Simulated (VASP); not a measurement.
# MoS2 (R3m) in VASP: further runs, part 2 of 2

VASP 6.6.1.

## Step 3: Single point, PBE+D3(BJ) (16.69 Å³/atom)

This run uses another cell than the first one, of 16.69 Å³/atom.

Input file INCAR:

```
PREC = Accurate
ENCUT = 520
EDIFF = 1E-6
ISMEAR = 0
SIGMA = 0.02
LREAL = False
LASPH = True
NELM = 80
ALGO = Normal
ISIF = 2
LWAVE = False
LCHARG = True
GGA = PE
IVDW = 12
LELF = True
LVHAR = True
NBANDS = 20
```

Input file KPOINTS:

```
Automatic mesh
0
Gamma
  12 12 12
```

Input file POSCAR:

```
MoS2
1.0
    1.5702317276      0.9065737106      5.8632889179
   -1.5702317276      0.9065737106      5.8632889179
    0.0000000000     -1.8131474213      5.8632889179
Mo S
1 2
Direct
    0.0000684920      0.0000684920      0.0000684920
    0.2445923613      0.2445923613      0.2445923613
    0.4223391468      0.4223391468      0.4223391468
```

Potentials or basis: VASP PAW PBE potentials, release 64 (Mo_sv, S).

Run with:

```
cat potpaw_PBE.64/Mo_sv/POTCAR potpaw_PBE.64/S/POTCAR > POTCAR
mpirun -np 1 vasp_std > vasp.out
```

Wall time 6.2 min (1 thread of AMD EPYC 9R45 (Zen 5), shared host); peak memory 0.4 GiB.

The run converged. Its results:

| Quantity | Value |
| --- | --- |
| Free energy | -23.0788 eV |
| Pressure | 1.5 GPa |
| Largest force | 0.012 eV/Å |
| Band gap on the k mesh | 0.69 eV (least direct gap 1.80 eV) |
| Dispersion energy per atom | -0.455 eV |

Forces on the atoms (eV/Å):
```
Mo   0.000  0.000  0.000
S    0.000  0.000  0.011
S    0.000  0.000 -0.012
```

Levels at points of the mesh, in eV from the valence-band top:
| k point | band 9 | band 10 | band 11 | band 12 | band 13 | band 14 | band 15 | band 16 | band 17 | band 18 |
| --- | --- | --- | --- | --- | --- | --- | --- | --- | --- | --- |
| (0.00, 0.00, 0.00) | -3.48 | -2.39 | -2.39 | -1.50 | -0.98 | 1.85 | 1.85 | 2.32 | 2.32 | 5.53 |
| (0.50, 0.00, 0.00) | -5.24 | -4.18 | -2.49 | -1.69 | -1.65 | 1.55 | 1.88 | 3.12 | 3.45 | 5.27 |
| (0.50, 0.50, 0.00) | -4.87 | -4.02 | -3.29 | -2.02 | -1.48 | 1.47 | 2.06 | 2.85 | 3.86 | 6.00 |
| (0.50, 0.50, 0.50) | -3.51 | -3.51 | -2.33 | -2.33 | 0.00 | 2.00 | 2.00 | 2.09 | 2.09 | 5.58 |

## Step 4: Single point, PBE+D3(BJ)

This run uses another cell than the first one, of 17.21 Å³/atom.

Input file INCAR:

```
ALGO = Normal ; EDIFF = 1E-6
ENCUT = 520 ; GGA = PE
ISIF = 2 ; ISMEAR = 0
IVDW = 12 ; LASPH = True
LCHARG = True ; LELF = True
LREAL = False ; LVHAR = True
LWAVE = False ; NBANDS = 20
NELM = 60 ; PREC = Accurate
SIGMA = 0.02
```

Input file KPOINTS:

```
k-points
0
Gamma
  12 12 12
```

Input file POSCAR:

```
MoS2
1.0
    1.5765517821      0.9102225958      5.9962616838
   -1.5765517821      0.9102225958      5.9962616838
    0.0000000000     -1.8204451916      5.9962616838
Mo S
1 2
Direct
    0.0000824196      0.0000824196      0.0000824196
    0.2465380083      0.2465380083      0.2465380083
    0.4203795722      0.4203795722      0.4203795722
```

Run with:

```
cat potpaw_PBE.64/Mo_sv/POTCAR potpaw_PBE.64/S/POTCAR > POTCAR
mpirun -np 1 vasp_std > vasp.out
```

It took 5.9 min on 1 thread of AMD EPYC 9R45 (Zen 5), shared host; peak memory 0.41 GiB.

Results (log left out):

- Free energy: -23.0866 eV
- Pressure: -0.1 GPa
- Largest force: 0.016 eV/Å
- Band gap on the k mesh: 0.81 eV (least direct gap 1.77 eV)
- Dispersion energy per atom: -0.440 eV

Forces in eV/Å, atoms in the order of the input:
```
Mo   0.000  0.000  0.001
S    0.000  0.000  0.015
S    0.000  0.000 -0.016
```

Levels at points of the mesh, in eV from the valence-band top:
```csv
k point,band 10,band 11,band 12,band 13,band 14,band 15,band 16,band 17
"(0.00, 0.00, 0.00)",-2.28,-2.28,-1.34,-1.09,1.95,1.95,2.37,2.37
"(0.50, 0.00, 0.00)",-4.03,-2.42,-1.60,-1.56,1.60,1.96,3.28,3.47
"(0.50, 0.50, 0.00)",-3.92,-3.11,-1.88,-1.37,1.54,2.12,2.93,3.86
"(0.50, 0.50, 0.50)",-3.40,-2.24,-2.24,0.00,2.09,2.09,2.18,2.18
```

## Step 5: Single point, PBE+D3(BJ)

This run uses another cell than the first one, of 17.21 Å³/atom.

Input file INCAR:

```
SYSTEM = MoS2
PREC     = Accurate       ! precision mode
ENCUT    = 520            ! plane-wave cutoff, eV
EDIFF    = 1E-6           ! SCF threshold, eV
ISMEAR   = 0              ! smearing method
SIGMA    = 0.02           ! smearing width, eV
LREAL    = .False.        ! projectors in reciprocal space
LASPH    = .True.         ! aspherical terms in the spheres
NELM     = 100            ! most SCF steps
ALGO     = Normal         ! electronic algorithm
ISIF     = 2              ! what is computed and relaxed
LWAVE    = .False.        ! write WAVECAR
LCHARG   = .False.        ! write CHGCAR
GGA      = PE             ! functional
IVDW     = 12             ! dispersion correction
NBANDS   = 20             ! bands
```

Input file KPOINTS:

```
regular mesh
0
Gamma
  12 12 12
  0 0 0
```

POSCAR is that of step 4.

Potentials or basis: VASP PAW PBE potentials, release 64 (Mo_sv, S).

Run with:

```
cat potpaw_PBE.64/Mo_sv/POTCAR potpaw_PBE.64/S/POTCAR > POTCAR
mpirun -np 1 vasp_std > vasp.out
```

OUTCAR:

```text
SYSTEM = MoS2
   PREC = Accurate
   ENCUT = 520
   EDIFF = 1E-6
   ISMEAR = 0
   LREAL = .False.
   LASPH = .True.
   NELM = 100
   ISIF = 2
   GGA = PE
   IVDW = 12
 IVDW          = 12

 ion  position               nearest neighbor table
   1  0.000  0.000  0.000-   2 2.40   2 2.40   2 2.40   3 2.40   3 2.40   3 2.40
   2  0.247  0.247  0.247-   1 2.40   1 2.40   1 2.40
   3  0.420  0.420  0.420-   1 2.40   1 2.40   1 2.40

  LATTYP: Found a trigonal (rhomboedric) cell.
 ALAT       =     6.2665121779
 COS(alpha) =     0.8734113701

  Lattice vectors:

 A1 = (   1.5765517821,   0.9102225958,   5.9962616838)
 A2 = (  -1.5765517821,   0.9102225958,   5.9962616838)
 A3 = (   0.0000000000,  -1.8204451916,   5.9962616838)

Analysis of symmetry for initial positions (statically):
=====================================================================
 Subroutine PRICEL returns:
 Original cell was already a primitive cell.

 Routine SETGRP: Setting up the symmetry group for a
 trigonal (rhombohedral) supercell.

 Subroutine GETGRP returns: Found  6 space group operations
[... 164 lines left out ...]

  energy without entropy =      -21.76583394  energy(sigma->0) =      -21.76583394

 E-fermi :   8.3413     XC(G=0): -11.0561

 val. band max:        8.0922984080   @ k =   0.5000   0.5000   0.5000
 cond. band min:       8.8981336151   @ k =  -0.1667   0.1667   0.0000
 fundamental gap:      0.8058352071
 Fermi energy:         8.3413432264

 k-point     1 :       0.0000    0.0000    0.0000
  band No.  band energies     occupation
      1     -53.5142      2.00000
      2     -27.6788      2.00000
      3     -27.4380      2.00000
      4     -27.4380      2.00000
      5      -7.1030      2.00000
      6      -5.3031      2.00000
[... 541 lines left out ...]
     19      16.2863      0.00000
     20      16.7146      0.00000

 [... further k-points ...]

------------------------ aborting loop because EDIFF is reached ----------------------------------------

 Edisp (eV)   -1.32075

 E8    (eV) :    -0.5326

  FORCE on cell =-STRESS in cart. coord.  units (eV):
  Direction    XX          YY          ZZ          XY          YZ          ZX
  --------------------------------------------------------------------------------------
  -------------------------------------------------------------------------------------
  Total      -0.03512    -0.03512    -0.05556     0.00000     0.00000     0.00000
  in kB      -1.09003    -1.09003    -1.72407     0.00000     0.00000     0.00000
  external pressure =       -1.30 kB  Pullay stress =        0.00 kB

 VOLUME and BASIS-vectors are now :
 -----------------------------------------------------------------------------
  energy-cutoff  :      520.00
  volume of cell :       51.63
      direct lattice vectors                 reciprocal lattice vectors
     1.576551782  0.910222596  5.996261684     0.317147845  0.183105394  0.055590191
    -1.576551782  0.910222596  5.996261684    -0.317147845  0.183105394  0.055590191
     0.000000000 -1.820445192  5.996261684     0.000000000 -0.366210787  0.055590191

 POSITION                                       TOTAL-FORCE (eV/Angst)
 -----------------------------------------------------------------------------------
      0.00000      0.00000      0.00148         0.000000      0.000000      0.000524
      0.00000      0.00000      4.43492         0.000000      0.000000      0.015225
      0.00000      0.00000      7.56212         0.000000     -0.000000     -0.015749
 -----------------------------------------------------------------------------------
    total drift:                                0.000000      0.000000     -0.000024

  FREE ENERGIE OF THE ION-ELECTRON SYSTEM (eV)
  ---------------------------------------------------
  free  energy   TOTEN  =       -23.0865801887 eV

  energy  without entropy=      -23.0865801887  energy(sigma->0) =      -23.08658019
```

It took 4.7 min on 1 thread of AMD EPYC 9R45 (Zen 5), shared host; peak memory 0.41 GiB.

Results:

* Free energy: -23.0866 eV
* Pressure: -0.1 GPa
* Largest force: 0.016 eV/Å
* Band gap on the k mesh: 0.81 eV (least direct gap 1.77 eV)
* Dispersion energy per atom: -0.440 eV

Forces in eV/Å, atoms in the order of the input:
```
Mo   0.000  0.000  0.001
S    0.000  0.000  0.015
S    0.000  0.000 -0.016
```

A k mesh can miss the band edges. PBE gaps usually lie below the measured ones, often by a third to a half.

## Step 6: Summary

```csv
cell,gap on the mesh (eV),pressure (GPa),largest force (eV/Å)
"a = 6.018 Å, angles 30.1°, 3 atoms, atomic positions A",0.56,3.8,0.01
"a = 6.137 Å, angles 29.6°, 3 atoms, atomic positions B",0.69,1.5,0.01
"a = 6.267 Å, angles 29.1°, 3 atoms, atomic positions C",0.81,-0.1,0.02
```

Alike in all rows: task single point; level PBE+D3(BJ); potentials or basis VASP PAW PBE potentials, release 64 (Mo_sv, S); no spin polarisation; k mesh 12 × 12 × 12; cutoff (eV) 520; smearing gaussian 0.02 eV.

Caveats: the cell stands under pressure (at least some runs).

Total energies depend on the potentials used, so only differences within one code and one set of settings carry meaning.
